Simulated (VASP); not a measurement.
# K (P-1) in VASP: single point with PBEsol

Aim: the single point of K with PBEsol.

All numbers are computed with VASP 6.6.1; they aren't measurements. Logs are shortened: lines on timing, memory, paths and dates and some standing lists are left out, and cuts for length are marked.

**1. The cell of the first run**

The typed cell holds 2 atoms: a = 4.414 Å, b = 4.419 Å, c = 8.576 Å, α = 104.77°, β = 104.49°, γ = 90.02°.

**2. Single point, PBEsol**

INCAR

```
SYSTEM = K
ALGO = Normal
EDIFF = 1E-6
ENCUT = 500
GGA = PS
GGA_COMPAT = .False.
ISIF = 2
ISMEAR = 0
LASPH = .True.
LCHARG = .False.
LREAL = .False.
LWAVE = .False.
NBANDS = 16
NELM = 120
PREC = Accurate
SIGMA = 0.1
```

KPOINTS

```
k-points
0
Gamma
  4 4 2
  0 0 0
```

POSCAR

```
K
1.0
    4.4144247520      0.0000000000      0.0000000000
   -0.0015065291      4.4190526552      0.0000000000
   -2.1457294154     -2.1873041691      8.0101231435
K
2
Direct
    0.3688105000      0.6209596000      0.7506401400
    0.6311895000      0.3790404000      0.2493598600
```

Potentials or basis: VASP PAW PBE potentials, release 64 (K_sv).

Run with:

```console
cat potpaw_PBE.64/K_sv/POTCAR > POTCAR
mpirun -np 1 vasp_std > vasp.out
```

OUTCAR:

```text
SYSTEM = K
   EDIFF = 1E-6
   ENCUT = 500
   GGA = PS
   ISIF = 2
   ISMEAR = 0
   LASPH = .True.
   LREAL = .False.
   NELM = 120
   PREC = Accurate

 ion  position               nearest neighbor table
   1  0.369  0.621  0.751-
   2  0.631  0.379  0.249-

  LATTYP: Found a triclinic cell.
 ALAT       =    10.5923635311
 B/A-ratio  =     0.4167554049
 C/A-ratio  =     0.4171923385
 COS(alpha) =     0.0003409167
 COS(beta)  =     0.2109052743
 COS(gamma) =     0.6194708742

  Lattice vectors:

 A1 = (   6.5616606965,  -2.2317484861,  -8.0101231435)
 A2 = (   4.4144247520,   0.0000000000,   0.0000000000)
 A3 = (   0.0015065291,  -4.4190526552,   0.0000000000)

Analysis of symmetry for initial positions (statically):
=====================================================================
 Subroutine PRICEL returns:
 Original cell was already a primitive cell.

 Routine SETGRP: Setting up the symmetry group for a
 triclinic supercell.

 Subroutine GETGRP returns: Found  2 space group operations
 (whereof  2 operations were pure point group operations)
 out of a pool of  2 trial point group operations.

The static configuration has the point symmetry S_2 .

Analysis of symmetry for dynamics (positions and initial velocities):
=====================================================================
 Subroutine PRICEL returns:
 Original cell was already a primitive cell.

 Routine SETGRP: Setting up the symmetry group for a
 triclinic supercell.

 Subroutine GETGRP returns: Found  2 space group operations
 (whereof  2 operations were pure point group operations)
 out of a pool of  2 trial point group operations.

The dynamic configuration has the point symmetry S_2 .

 Subroutine INISYM returns: Found  2 space group operations
 (whereof  2 operations are pure point group operations),
 and found     1 'primitive' translations

----------------------------------------------------------------------------------------

                                     Primitive cell

  volume of cell :     156.2581

  direct lattice vectors                    reciprocal lattice vectors
     4.414424752  0.000000000  0.000000000     0.226530082  0.000077228  0.060703334
    -0.001506529  4.419052655  0.000000000     0.000000000  0.226292846  0.061793218
    -2.145729415 -2.187304169  8.010123143     0.000000000  0.000000000  0.124842026

  length of vectors
     4.414424752  4.419052912  8.576160389     0.234522448  0.234578033  0.124842026

  position of ions in fractional coordinates (direct lattice)
     0.368810500  0.620959600  0.750640140
     0.631189500  0.379040400  0.249359860

  ion indices of the primitive-cell ions
   primitive index   ion index
                 1           1
                 2           2

----------------------------------------------------------------------------------------

 KPOINTS: k-points

Automatic generation of k-mesh.
 Grid dimensions read from file:
 generate k-points for:    4    4    2

 Generating k-lattice:

  Cartesian coordinates                     Fractional coordinates (reciprocal lattice)
     0.056632520  0.000019307  0.015175834     0.250000000  0.000000000  0.000000000
     0.000000000  0.056573211  0.015448304     0.000000000  0.250000000  0.000000000
     0.000000000  0.000000000  0.062421013     0.000000000  0.000000000  0.500000000

  Length of vectors
     0.058630612  0.058644508  0.062421013

  Shift w.r.t. Gamma in fractional coordinates (k-lattice)
     0.000000000  0.000000000  0.000000000

 Subroutine IBZKPT returns following result:
 ===========================================

 Found     20 irreducible k-points:

 Following reciprocal coordinates:
            Coordinates               Weight
  0.000000  0.000000  0.000000      1.000000
  0.250000  0.000000  0.000000      2.000000
  0.500000  0.000000  0.000000      1.000000
  0.000000  0.250000  0.000000      2.000000
  0.250000  0.250000  0.000000      2.000000
  0.500000  0.250000  0.000000      2.000000
[... 12 lines left out ...]
  0.250000  0.500000  0.500000      2.000000
  0.500000  0.500000  0.500000      1.000000
   k-points           NKPTS =     20   k-points in BZ     NKDIM =     20   number of bands    NBANDS=     16
   number of dos      NEDOS =    301   number of ions     NIONS =      2
   total plane-waves  NPLWV =  65536
   dimension x,y,z NGX =    32 NGY =   32 NGZ =   64
   dimension x,y,z NGXF=    64 NGYF=   64 NGZF=  128
   ions per type =               2
   NGX,Y,Z   is equivalent  to a cutoff of  12.05, 12.04, 12.41 a.u.
   NGXF,Y,Z  is equivalent  to a cutoff of  24.10, 24.08, 24.81 a.u.
 SYSTEM =  K
   PREC   = accura    normal or accurate (medium, high low for compatibility)
   ISTART =      0    job   : 0-new  1-cont  2-samecut
   ICHARG =      2    charge: 1-file 2-atom 10-const
   ISPIN  =      1    spin polarized calculation?
   LNONCOLLINEAR =      F non collinear calculations
   LSORBIT =      F    spin-orbit coupling
   LASPH  =      T    aspherical Exc in radial PAW
   ENCUT  =  500.0 eV  36.75 Ry    6.06 a.u.   8.05  8.06 15.64*2*pi/ulx,y,z
   NELM   =    120;   NELMIN=  2; NELMDL= -5     # of ELM steps
   EDIFF  = 0.1E-05   stopping-criterion for ELM
   LREAL  =      F    real-space projection
[... 7 lines left out ...]
   TEBEG  =    0.0;   TEEND  =   0.0 temperature during run
   PSTRESS=    0.0 pullay stress
   NELECT =      18.0000    total number of electrons
   NUPDOWN=      -1.0000    fix difference up-down
   EMIN   =  10.00;   EMAX   =-10.00  energy-range for DOS
   EFERMI =   0.00;   METHOD = LEGACY
   ISMEAR =     0;   SIGMA  =   0.10  broadening in eV -4-tet -1-fermi 0-gaus
   EFERMI_NEDOS =   21; number of points for ismear=-14 and -15
   IALGO  =     38    algorithm
   IMIX   =      4    mixing-type and parameters
     AMIX     =   0.40;   BMIX     =  1.00
     AMIX_MAG =   1.60;   BMIX_MAG =  1.00
  volume/ion in A,a.u.               =      78.13       527.24
  Fermi-wavevector in a.u.,A,eV,Ry     =   0.796559  1.505279  8.632990  0.634507
  Thomas-Fermi vector in A             =   1.903106
   LORBIT       =      0    0 simple, 1 ext, 2 COOP (PROOUT), +10 PAW based schemes
   GGA     = PS    functional components
   LHFCALC =     F    Hartree Fock is set to
   AEXX    =    0.0000 exact exchange contribution
   IVDW    =     0    specifies the selected vdW correction
   LEPSILON=     F    determine dielectric tensor
   LRPA    =     F    only Hartree local field effects (RPA)
 non-spin polarized calculation
 Gauss-broadening in eV      SIGMA  =   0.10
  energy-cutoff  :      500.00
  volume of cell :      156.26
 maximum number of plane-waves:      4004
   NGX = 17   NGY = 17   NGZ = 31

 number of electron      18.0000000 magnetization

 Free energy of the ion-electron system (eV)
  ---------------------------------------------------
  ext. energy  EPLUGINS =         0.00000000
  ---------------------------------------------------
  free energy    TOTEN  =        -2.09776089 eV

  energy without entropy =       -2.08386613  energy(sigma->0) =       -2.09081351

 E-fermi :  -0.0938     XC(G=0):  -5.5422

 val. band max:       -0.1007867113   @ k =   0.0000   0.5000   0.5000
 cond. band min:      -0.0879649208   @ k =   0.5000   0.0000   0.5000
 fundamental gap:      0.0128217906
 Fermi energy:        -0.0937761136

 k-point     1 :       0.0000    0.0000    0.0000
  band No.  band energies     occupation
      1     -32.3883      2.00000
      2     -32.3845      2.00000
      3     -15.9640      2.00000
      4     -15.8994      2.00000
      5     -15.8987      2.00000
      6     -15.8959      2.00000
[... 8 lines left out ...]
     15       4.5632      0.00000
     16       4.5836      0.00000

 k-point     2 :       0.2500    0.0000    0.0000
  band No.  band energies     occupation
      1     -32.3864      2.00000
      2     -32.3834      2.00000
      3     -15.9547      2.00000
      4     -15.9336      2.00000
      5     -15.9270      2.00000
      6     -15.8975      2.00000
[... 8 lines left out ...]
     15       3.8295      0.00000
     16       4.4956      0.00000

 k-point     3 :       0.5000    0.0000    0.0000
  band No.  band energies     occupation
      1     -32.3843      2.00000
      2     -32.3825      2.00000
      3     -15.9681      2.00000
      4     -15.9647      2.00000
      5     -15.9346      2.00000
      6     -15.9036      2.00000
[... 8 lines left out ...]
     15       3.7293      0.00000
     16       4.3041      0.00000

 k-point     4 :       0.0000    0.2500    0.0000
  band No.  band energies     occupation
      1     -32.3864      2.00000
      2     -32.3834      2.00000
      3     -15.9557      2.00000
      4     -15.9336      2.00000
      5     -15.9260      2.00000
      6     -15.8972      2.00000
[... 8 lines left out ...]
     15       3.8148      0.00000
     16       4.5171      0.00000

 k-point     5 :       0.2500    0.2500    0.0000
  band No.  band energies     occupation
      1     -32.3844      2.00000
      2     -32.3825      2.00000
      3     -15.9455      2.00000
      4     -15.9339      2.00000
      5     -15.9297      2.00000
      6     -15.9246      2.00000
[... 8 lines left out ...]
     15       3.1064      0.00000
     16       3.8944      0.00000

 k-point     6 :       0.5000    0.2500    0.0000
  band No.  band energies     occupation
      1     -32.3826      2.00000
      2     -32.3813      2.00000
      3     -15.9643      2.00000
      4     -15.9604      2.00000
      5     -15.9323      2.00000
      6     -15.9281      2.00000
[... 8 lines left out ...]
     15       3.2618      0.00000
     16       3.5106      0.00000

 k-point     7 :      -0.2500    0.2500   -0.0000
  band No.  band energies     occupation
      1     -32.3847      2.00000
      2     -32.3821      2.00000
      3     -15.9508      2.00000
      4     -15.9310      2.00000
      5     -15.9280      2.00000
      6     -15.9270      2.00000
[... 8 lines left out ...]
     15       2.7365      0.00000
     16       4.0358      0.00000

 k-point     8 :       0.0000    0.5000    0.0000
  band No.  band energies     occupation
      1     -32.3844      2.00000
      2     -32.3825      2.00000
      3     -15.9674      2.00000
      4     -15.9658      2.00000
      5     -15.9341      2.00000
      6     -15.9024      2.00000
[... 8 lines left out ...]
     15       3.6601      0.00000
     16       4.3244      0.00000

 k-point     9 :       0.2500    0.5000    0.0000
  band No.  band energies     occupation
      1     -32.3826      2.00000
      2     -32.3812      2.00000
      3     -15.9641      2.00000
      4     -15.9604      2.00000
      5     -15.9318      2.00000
      6     -15.9281      2.00000
[... 8 lines left out ...]
     15       3.2336      0.00000
     16       3.5636      0.00000
[... 96 lines left out ...]
 k-point    15 :       0.2500    0.2500    0.5000
  band No.  band energies     occupation
      1     -32.3843      2.00000
      2     -32.3825      2.00000
      3     -15.9448      2.00000
      4     -15.9344      2.00000
      5     -15.9300      2.00000
      6     -15.9243      2.00000
[... 8 lines left out ...]
     15       3.1139      0.00000
     16       3.8834      0.00000

 k-point    16 :       0.5000    0.2500    0.5000
  band No.  band energies     occupation
      1     -32.3826      2.00000
      2     -32.3812      2.00000
      3     -15.9644      2.00000
      4     -15.9609      2.00000
      5     -15.9325      2.00000
      6     -15.9280      2.00000
[... 8 lines left out ...]
     15       3.2730      0.00000
     16       3.5531      0.00000

 k-point    17 :      -0.2500    0.2500    0.5000
  band No.  band energies     occupation
      1     -32.3835      2.00000
      2     -32.3833      2.00000
      3     -15.9385      2.00000
      4     -15.9363      2.00000
      5     -15.9267      2.00000
      6     -15.9259      2.00000
[... 8 lines left out ...]
     15       3.4577      0.00000
     16       3.5253      0.00000

 k-point    18 :       0.0000    0.5000    0.5000
  band No.  band energies     occupation
      1     -32.3842      2.00000
      2     -32.3826      2.00000
      3     -15.9679      2.00000
      4     -15.9643      2.00000
      5     -15.9335      2.00000
      6     -15.9042      2.00000
[... 8 lines left out ...]
     15       3.6873      0.00000
     16       4.3150      0.00000

 k-point    19 :       0.2500    0.5000    0.5000
  band No.  band energies     occupation
      1     -32.3825      2.00000
      2     -32.3813      2.00000
      3     -15.9641      2.00000
      4     -15.9598      2.00000
      5     -15.9316      2.00000
      6     -15.9285      2.00000
[... 8 lines left out ...]
     15       3.2411      0.00000
     16       3.5583      0.00000

 k-point    20 :       0.5000    0.5000    0.5000
  band No.  band energies     occupation
      1     -32.3805      2.00000
      2     -32.3803      2.00000
      3     -15.9609      2.00000
      4     -15.9594      2.00000
      5     -15.9562      2.00000
      6     -15.9552      2.00000
[... 8 lines left out ...]
     15       2.5919      0.00000
     16       2.6998      0.00000

------------------------ aborting loop because EDIFF is reached ----------------------------------------

  FORCE on cell =-STRESS in cart. coord.  units (eV):
  Direction    XX          YY          ZZ          XY          YZ          ZX
  --------------------------------------------------------------------------------------
  -------------------------------------------------------------------------------------
  Total       -0.0470922     -0.0425580     -0.3084349     -0.0953007      0.0713607      0.1105238
  in kB       -0.4828550     -0.4363645     -3.1625081     -0.9771565      0.7316902      1.1332455
  external PRESSURE =      -1.3605759 kB  Pullay stress =       0.0000000 kB

 VOLUME and BASIS-vectors are now :
 -----------------------------------------------------------------------------
  energy-cutoff  :      500.00
  volume of cell :      156.26
      direct lattice vectors                 reciprocal lattice vectors
     4.414424752  0.000000000  0.000000000     0.226530082  0.000077228  0.060703334
    -0.001506529  4.419052655  0.000000000     0.000000000  0.226292846  0.061793218
    -2.145729415 -2.187304169  8.010123143     0.000000000  0.000000000  0.124842026

 POSITION                                       TOTAL-FORCE (eV/Angst)
 -----------------------------------------------------------------------------------
      0.01648      1.10217      6.01272        -0.002342      0.001495     -0.003655
      2.25071      1.12957      1.99740         0.002342     -0.001495      0.003655
 -----------------------------------------------------------------------------------
    total drift:                               -0.000000      0.000000      0.000000

  FREE ENERGIE OF THE ION-ELECTRON SYSTEM (eV)
  ---------------------------------------------------
  free  energy   TOTEN  =        -2.0977608926 eV

  energy  without entropy=       -2.0838661286  energy(sigma->0) =       -2.09081351
```

Wall time 19 s (1 thread of Intel Xeon (Emerald Rapids), shared host); peak memory 0.23 GiB.

Results:

| Item | Value |
| --- | --- |
| Free energy | -2.0978 eV |
| Pressure | -0.1 GPa |
| Largest force | 0.005 eV/Å |
| Band gap on the k mesh | zero (bands 9 and 10 overlap by 2.76 eV) |

Forces on the atoms (eV/Å):
```
K   -0.002  0.001 -0.004
K    0.002 -0.001  0.004
```

Caveat: the k points lie up to 0.39 Å⁻¹ apart, too coarse for converged energies and pressures of a metal; the PAW data sets were made with another functional, which shifts forces and pressure a little.
